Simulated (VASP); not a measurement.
Input of a VASP 6.6.1 run:

INCAR

```
PREC = Accurate ; ENCUT = 600
EDIFF = 1E-6 ; ISMEAR = 0
SIGMA = 0.01 ; LREAL = F
LASPH = T ; NELM = 120
ALGO = Normal ; ISIF = 2
LWAVE = F ; LCHARG = F
NBANDS = 24 ; GGA_COMPAT = F
```

File KPOINTS:

```
Automatic mesh
0
Gamma
  4 4 2
```

Contents of POSCAR:

```
Ba2SeO
1.0
    4.4010517885      0.0000000000      0.0000000000
    0.0000000000      4.4010517885      0.0000000000
    0.0000000000      0.0000000000      6.2351468621
O Ba Se
1 2 1
Direct
    0.0000000000      0.0000000000      0.0000000000
    0.0000000000      0.0000000000      0.5000000000
    0.5000000000      0.5000000000      0.0000000000
    0.5000000000      0.5000000000      0.5000000000
```

Potentials or basis: VASP PAW LDA potentials, release 64 (O, Ba_sv, Se).

Launch:

```sh
$ cat potpaw_LDA.64/O/POTCAR potpaw_LDA.64/Ba_sv/POTCAR potpaw_LDA.64/Se/POTCAR > POTCAR
$ mpirun -np 1 vasp_std > vasp.out
```

Predict the pressure.

-2.2 GPa.

Predict the band gap on the k mesh.

1.37 eV.

Stress tensor (GPa, compression positive):
```
-2.52  0.00  0.00
 0.00 -2.52  0.00
 0.00  0.00 -1.45
```

Caveat: the k points lie up to 0.50 Å⁻¹ apart; spin-orbit coupling is left out, which moves the levels of the heavy elements. A k mesh can miss the band edges.

Cost: the LDA single point behind this (4 atoms in its input) needed 52 s of wall time on one MPI rank of Intel Xeon (Emerald Rapids). The host was shared with other jobs, which can slow a run.
